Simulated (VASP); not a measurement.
# FeO (P4_2/mmc) in VASP: single point with LDA+U

Aim: the single point of FeO with LDA+U.

Everything below comes from runs of VASP 6.6.1. Logs are shortened: lines on timing, memory, paths and dates and some standing lists are left out, and cuts for length are marked.

### 1 The cell of the first run

It takes space group P4_2/mmc (No. 131, tetragonal). Conventional cell: a = 3.502 Å, b = 3.502 Å, c = 4.360 Å, α = 90.00°, β = 90.00°, γ = 90.00°. Fe (site symmetry mmm) has 4 O at 2.06 Å within 2.7 Å. O (site symmetry -4m2) has 4 Fe at 2.06 Å and 2 O at 2.18 Å within 2.7 Å.

### 2 Single point, LDA+U, collinear spin, antiferromagnetic start

INCAR

```
SYSTEM = FeO
PREC = Accurate
ENCUT = 1340
EDIFF = 1E-6
ISMEAR = 0
SIGMA = 0.05
LREAL = .FALSE.
LASPH = .TRUE.
NELM = 200
ALGO = Normal
ISIF = 2
LWAVE = .FALSE.
LCHARG = .TRUE.
ISPIN = 2
MAGMOM = 3.57 -3.57 0 0
LORBIT = 11
LMAXMIX = 4
LDAU = .TRUE.
LDAUTYPE = 2
LDAUL = 2 -1
LDAUU = 3 0
LDAUJ = 0 0
LDAUPRINT = 1
LELF = .TRUE.
LVHAR = .TRUE.
NBANDS = 34
GGA_COMPAT = .FALSE.
```

KPOINTS

```
regular mesh
0
G
  5 5 5
  0 0 0
```

POSCAR

```
FeO
1.0
    3.5023808100      0.0000000000      0.0000000000
    0.0000000000      3.5023808100      0.0000000000
    0.0000000000      0.0000000000      4.3604723100
Fe O
2 2
Direct
    0.0000000000      0.5000000000      0.0000000000
    0.5000000000      0.0000000000      0.5000000000
    0.0000000000      0.0000000000      0.2500000000
    0.0000000000      0.0000000000      0.7500000000
```

Potentials or basis: VASP PAW LDA potentials, release 64 (Fe_sv, O_h).

Started as:

```console
$ cat potpaw_LDA.64/Fe_sv/POTCAR potpaw_LDA.64/O_h/POTCAR > POTCAR
$ mpirun -np 1 vasp_std > vasp.out
```

OUTCAR:

```text
SYSTEM = FeO
   PREC = Accurate
   ENCUT = 1340
   EDIFF = 1E-6
   ISMEAR = 0
   LREAL = .FALSE.
   LASPH = .TRUE.
   NELM = 200
   ISIF = 2
   ISPIN = 2
   LORBIT = 11

 ion  position               nearest neighbor table
   1  0.000  0.500  0.000-
   2  0.500  0.000  0.500-
   3  0.000  0.000  0.250-
   4  0.000  0.000  0.750-

  LATTYP: Found a simple tetragonal cell.
 ALAT       =     3.5023808100
 C/A-ratio  =     1.2450023417

  Lattice vectors:

 A1 = (   3.5023808100,   0.0000000000,   0.0000000000)
 A2 = (   0.0000000000,   3.5023808100,   0.0000000000)
 A3 = (   0.0000000000,   0.0000000000,   4.3604723100)

Analysis of symmetry for initial positions (statically):
=====================================================================
 Subroutine PRICEL returns:
 Original cell was already a primitive cell.

 Routine SETGRP: Setting up the symmetry group for a
 simple tetragonal supercell.

 Subroutine GETGRP returns: Found 16 space group operations
 (whereof  8 operations were pure point group operations)
 out of a pool of 16 trial point group operations.

The static configuration has the point symmetry D_2h.
 The point group associated with its full space group is D_4h.

Analysis of symmetry for dynamics (positions and initial velocities):
=====================================================================
 Subroutine PRICEL returns:
 Original cell was already a primitive cell.

 Routine SETGRP: Setting up the symmetry group for a
 simple tetragonal supercell.

 Subroutine GETGRP returns: Found 16 space group operations
 (whereof  8 operations were pure point group operations)
 out of a pool of 16 trial point group operations.

The dynamic configuration has the point symmetry D_2h.
 The point group associated with its full space group is D_4h.

Analysis of structural, dynamic, and magnetic symmetry:
=====================================================================
 Subroutine PRICEL returns:
 Original cell was already a primitive cell.

 Routine SETGRP: Setting up the symmetry group for a
 simple tetragonal supercell.

 Subroutine GETGRP returns: Found 16 space group operations
 (whereof  8 operations were pure point group operations)
 out of a pool of 16 trial point group operations.

The overall configuration has the point symmetry D_2h.
 The point group associated with its full space group is D_4h.

 Subroutine INISYM returns: Found 16 space group operations
 (whereof  8 operations are pure point group operations),
 and found     1 'primitive' translations

----------------------------------------------------------------------------------------

                                     Primitive cell

  volume of cell :      53.4885

  direct lattice vectors                    reciprocal lattice vectors
     3.502380810  0.000000000  0.000000000     0.285520066  0.000000000  0.000000000
     0.000000000  3.502380810  0.000000000     0.000000000  0.285520066  0.000000000
     0.000000000  0.000000000  4.360472310     0.000000000  0.000000000  0.229332955

  length of vectors
     3.502380810  3.502380810  4.360472310     0.285520066  0.285520066  0.229332955

  position of ions in fractional coordinates (direct lattice)
     0.000000000  0.500000000  0.000000000
     0.500000000  0.000000000  0.500000000
     0.000000000  0.000000000  0.250000000
[... 142 lines left out ...]
  o =  0.0712  v =  0.0000  0.0000  0.0000  0.0000  0.0000  0.0000  0.0000  0.0000 -1.0000  0.0000      0.0000  0.0000  0.0000  0.0000  0.0000  0.0000  0.0000  0.0000  0.0000  0.0000
  o =  0.1873  v =  0.0000  0.0000  0.0000  0.0000  0.0000  0.0000  1.0000  0.0000  0.0000  0.0000      0.0000  0.0000  0.0000  0.0000  0.0000  0.0000  0.0000  0.0000  0.0000  0.0000
  o =  0.6960  v =  0.0000  0.0000  0.0000  0.0000  0.0000  0.0000  0.0000 -0.4738  0.0000  0.8806      0.0000  0.0000  0.0000  0.0000  0.0000  0.0000  0.0000  0.0000  0.0000  0.0000
  o =  0.8292  v =  0.0000 -0.0000 -0.1402  0.0000  0.9901  0.0000  0.0000  0.0000  0.0000  0.0000      0.0000  0.0000  0.0000  0.0000  0.0000  0.0000  0.0000  0.0000  0.0000  0.0000
  o =  0.8894  v =  0.0000  0.0000  0.0000 -1.0000  0.0000  0.0000  0.0000  0.0000  0.0000  0.0000      0.0000  0.0000  0.0000  0.0000  0.0000  0.0000  0.0000  0.0000  0.0000  0.0000
  o =  0.8963  v =  0.0000  0.0000  0.9901  0.0000  0.1402  0.0000  0.0000  0.0000  0.0000  0.0000      0.0000  0.0000  0.0000  0.0000  0.0000  0.0000  0.0000  0.0000  0.0000  0.0000
  o =  0.8965  v =  1.0000  0.0000  0.0000  0.0000  0.0000  0.0000  0.0000  0.0000  0.0000  0.0000      0.0000  0.0000  0.0000  0.0000  0.0000  0.0000  0.0000  0.0000  0.0000  0.0000
  o =  0.9190  v =  0.0000 -1.0000  0.0000  0.0000 -0.0000  0.0000  0.0000  0.0000  0.0000  0.0000      0.0000  0.0000  0.0000  0.0000  0.0000  0.0000  0.0000  0.0000  0.0000  0.0000

atom =   2  type =  1  l = 2

 onsite density matrix

spin component  1

  0.0414  0.0000 -0.0000  0.0000  0.0000
  0.0000  0.0712  0.0000 -0.0000  0.0000
 -0.0000  0.0000  0.2007  0.0000  0.2665
  0.0000 -0.0000  0.0000  0.1873  0.0000
  0.0000  0.0000  0.2665  0.0000  0.5526

spin component  2

  0.8965  0.0000  0.0000  0.0000 -0.0000
  0.0000  0.8894  0.0000 -0.0000  0.0000
  0.0000  0.0000  0.8950  0.0000 -0.0093
  0.0000 -0.0000  0.0000  0.9190  0.0000
 -0.0000  0.0000 -0.0093  0.0000  0.8305

 occupancies and eigenvectors

  o =  0.0414  v =  1.0000  0.0000  0.0000  0.0000  0.0000  0.0000  0.0000  0.0000  0.0000  0.0000      0.0000  0.0000  0.0000  0.0000  0.0000  0.0000  0.0000  0.0000  0.0000  0.0000
  o =  0.0573  v =  0.0000 -0.0000  0.8806  0.0000 -0.4738  0.0000  0.0000  0.0000  0.0000  0.0000      0.0000  0.0000  0.0000  0.0000  0.0000  0.0000  0.0000  0.0000  0.0000  0.0000
  o =  0.0712  v =  0.0000 -1.0000 -0.0000  0.0000  0.0000  0.0000  0.0000  0.0000  0.0000  0.0000      0.0000  0.0000  0.0000  0.0000  0.0000  0.0000  0.0000  0.0000  0.0000  0.0000
  o =  0.1873  v =  0.0000  0.0000  0.0000  1.0000  0.0000  0.0000  0.0000  0.0000  0.0000  0.0000      0.0000  0.0000  0.0000  0.0000  0.0000  0.0000  0.0000  0.0000  0.0000  0.0000
  o =  0.6960  v =  0.0000 -0.0000  0.4738  0.0000  0.8806  0.0000  0.0000  0.0000  0.0000  0.0000      0.0000  0.0000  0.0000  0.0000  0.0000  0.0000  0.0000  0.0000  0.0000  0.0000
  o =  0.8292  v =  0.0000  0.0000  0.0000  0.0000  0.0000  0.0000 -0.0000 -0.1402  0.0000 -0.9901      0.0000  0.0000  0.0000  0.0000  0.0000  0.0000  0.0000  0.0000  0.0000  0.0000
  o =  0.8894  v =  0.0000  0.0000  0.0000  0.0000  0.0000  0.0000 -1.0000  0.0000 -0.0000  0.0000      0.0000  0.0000  0.0000  0.0000  0.0000  0.0000  0.0000  0.0000  0.0000  0.0000
  o =  0.8963  v =  0.0000  0.0000  0.0000  0.0000  0.0000  0.0000 -0.0000 -0.9901  0.0000  0.1402      0.0000  0.0000  0.0000  0.0000  0.0000  0.0000  0.0000  0.0000  0.0000  0.0000
  o =  0.8965  v =  0.0000  0.0000  0.0000  0.0000  0.0000  1.0000  0.0000  0.0000  0.0000  0.0000      0.0000  0.0000  0.0000  0.0000  0.0000  0.0000  0.0000  0.0000  0.0000  0.0000
  o =  0.9190  v =  0.0000  0.0000  0.0000  0.0000  0.0000  0.0000  0.0000 -0.0000 -1.0000 -0.0000      0.0000  0.0000  0.0000  0.0000  0.0000  0.0000  0.0000  0.0000  0.0000  0.0000

 number of electron      44.0000004 magnetization       0.0000000

 Free energy of the ion-electron system (eV)
  ---------------------------------------------------
  ext. energy  EPLUGINS =         0.00000000
  ---------------------------------------------------
  free energy    TOTEN  =       -26.87866169 eV

  energy without entropy =      -26.87657656  energy(sigma->0) =      -26.87761913

 E-fermi :   6.4687     XC(G=0): -11.2051

 val. band max:        6.4631494742   @ k =   0.2000   0.2000   0.0000
 cond. band min:       6.5125864688   @ k =   0.4000   0.4000   0.2000
 fundamental gap:      0.0494369946
 Fermi energy:         6.4687438334

 spin component 1

 k-point     1 :       0.0000    0.0000    0.0000
  band No.  band energies     occupation
      1     -82.7386      1.00000
      2     -78.9548      1.00000
      3     -49.5792      1.00000
      4     -49.5036      1.00000
      5     -48.7842      1.00000
      6     -45.7198      1.00000
[... 655 lines left out ...]
     33      20.7783      0.00000
     34      21.2190      0.00000
 Fermi energy:         6.4687438334

 spin component 2

 k-point     1 :       0.0000    0.0000    0.0000
  band No.  band energies     occupation
      1     -82.7386      1.00000
      2     -78.9548      1.00000
      3     -49.5792      1.00000
      4     -49.5036      1.00000
      5     -48.7842      1.00000
      6     -45.7198      1.00000
[... 655 lines left out ...]
     33      20.7783      0.00000
     34      21.2190      0.00000

------------------------ aborting loop because EDIFF is reached ----------------------------------------

  FORCE on cell =-STRESS in cart. coord.  units (eV):
  Direction    XX          YY          ZZ          XY          YZ          ZX
  --------------------------------------------------------------------------------------
  -------------------------------------------------------------------------------------
  Total       -9.7644711     -9.7644711      7.7201555      0.0000000      0.0000000      0.0000000
  in kB     -292.4819325   -292.4819325    231.2471394      0.0000000      0.0000000      0.0000000
  external PRESSURE =    -117.9055752 kB  Pullay stress =       0.0000000 kB

 VOLUME and BASIS-vectors are now :
 -----------------------------------------------------------------------------
  energy-cutoff  :     1340.00
  volume of cell :       53.49
      direct lattice vectors                 reciprocal lattice vectors
     3.502380810  0.000000000  0.000000000     0.285520066  0.000000000  0.000000000
     0.000000000  3.502380810  0.000000000     0.000000000  0.285520066  0.000000000
     0.000000000  0.000000000  4.360472310     0.000000000  0.000000000  0.229332955

 POSITION                                       TOTAL-FORCE (eV/Angst)
 -----------------------------------------------------------------------------------
      0.00000      1.75119      0.00000        -0.000000      0.000000     -0.000000
      1.75119      0.00000      2.18024        -0.000000      0.000000     -0.000000
      0.00000      0.00000      1.09012         0.000000     -0.000000      0.000000
      0.00000      0.00000      3.27035        -0.000000      0.000000     -0.000000
 -----------------------------------------------------------------------------------
    total drift:                                0.000000      0.000000     -0.000000

  FREE ENERGIE OF THE ION-ELECTRON SYSTEM (eV)
  ---------------------------------------------------
  free  energy   TOTEN  =       -26.8786616912 eV

  energy  without entropy=      -26.8765765627  energy(sigma->0) =      -26.87761913

 total charge

# of ion       s       p       d       tot
------------------------------------------
    1        2.129   5.998   5.460  13.587
    2        2.129   5.998   5.460  13.587
    3        1.046   2.281   0.000   3.327
    4        1.046   2.281   0.000   3.327
--------------------------------------------------
tot          6.350  16.557  10.920  33.827

 magnetization (x)

# of ion       s       p       d       tot
------------------------------------------
    1        0.010   0.010   3.367   3.387
    2       -0.010  -0.010  -3.367  -3.387
    3        0.000   0.000   0.000   0.000
    4        0.000   0.000   0.000   0.000
--------------------------------------------------
tot          0.000   0.000  -0.000  -0.000
```

Wall time 3.4 min (1 thread of Intel Xeon 6975P-C (Granite Rapids), shared host); peak memory 0.37 GiB.

Results:

```
Free energy                                           : -26.8787 eV
Pressure                                              : -11.8 GPa
Band gap on the k mesh                                : zero (filled and empty bands overlap)
Net moment                                            : 0.00 μB per cell
Site moments                                          : Fe +3.39, -3.39; O +0.00 μB
Valence electrons inside the program's atomic spheres : Fe 13.59; O 3.33
```

Stress tensor (GPa, compression positive):
```
-29.25   0.00   0.00
  0.00 -29.25   0.00
  0.00   0.00  23.12
```

Eigenvalues of the final occupation matrices:
```tsv
site	spin	trace	eigenvalues
site 1 d	1	4.43	0.83 0.89 0.90 0.90 0.92
site 1 d	2	1.05	0.04 0.06 0.07 0.19 0.70
site 2 d	1	1.05	0.04 0.06 0.07 0.19 0.70
site 2 d	2	4.43	0.83 0.89 0.90 0.90 0.92
```

Caveat: the stress differs along the axes, from -29 to 23 GPa.

The gap in the log of VASP goes by the Fermi energy; the results here count the filled bands.